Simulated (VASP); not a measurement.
# Os: relaxation of cell and atoms with LDA

The system is Os.

```
CELL_PARAMETERS angstrom
2.16690 0.00000 0.00000
0.00000 2.16690 0.00000
0.00000 0.00000 2.16690
ATOMIC_POSITIONS crystal
Os 0.00000 0.00000 0.00000
```

This isn't the form of Os at room conditions, which is hcp.

- Program: VASP 6.6.1
- Task: relaxation of cell and atoms
- Functional: LDA
- Potentials or basis: VASP PAW LDA potentials, release 64 (Os)
- Cutoff: 600 eV
- k mesh: 18 × 18 × 18
- Occupations: fermi-dirac, width 0.05 eV
- Spin: no spin polarisation
- Target pressure: 380 GPa
- Dipole correction: no
- Further INCAR settings: ALGO = Normal; EDIFF = 1e-07; IBRION = 2; EDIFFG = -0.005; NSW = 32; ISIF = 3

```json
{"Relaxed volume": "10.16 Å³/atom", "Relaxed cell": "a = 2.166 Å, b = 2.166 Å, c = 2.166 Å, α = 90.00°, β = 90.00°, γ = 90.00°", "Space group after relaxing (to 0.1 Å)": "Pm-3m (No. 221)", "Energy change on relaxing (the run minimises the enthalpy)": "+28.4 meV/atom", "Ionic steps": "3", "Pressure after relaxing": "380.0 GPa", "Band gap on the k mesh": "zero (bands 4 and 5 overlap by 8.76 eV)"}
```

The path:
| step | energy change (eV) | largest force (eV/Å) | pressure (GPa) | volume (Å³) |
| --- | --- | --- | --- | --- |
| 1 | 0.0000 | 0.0000 | 378.05 | 10.17 |
| 2 | 0.4435 | 0.0000 | 408.03 | 9.99 |
| 3 | 0.0284 | 0.0000 | 379.98 | 10.16 |

Final structure:
```
Os
1.0
     2.16604    0.00000    0.00000
     0.00000    2.16604    0.00000
     0.00000    0.00000    2.16604
Os
1
Direct
  0.00000 0.00000 0.00000
```

Levels at points of the mesh, in eV from the Fermi level:
```tsv
k point	band 1	band 2	band 3	band 4	band 5	band 6	band 7	band 8
(0.00, 0.00, 0.00)	-13.92	-11.50	-11.50	4.81	4.81	4.81	19.56	19.56
(0.50, 0.00, 0.00)	-9.80	-9.63	-2.51	-2.51	-2.15	5.66	13.89	15.46
(0.50, 0.50, 0.00)	-13.69	-7.66	-1.02	-1.02	6.67	6.67	9.94	19.04
(0.50, 0.50, 0.50)	-10.94	-10.94	-10.94	5.21	10.57	10.57	19.52	19.52
```

Wall time 18 s on 1 thread of Intel(R) Xeon(R) Processor (Emerald Rapids), on a shared host, peak memory 0.14 GiB.

Caveat: the cell is relaxed towards a set pressure, so the run minimises the enthalpy, not the energy; spin-orbit coupling is left out, which moves the levels of the heavy elements.
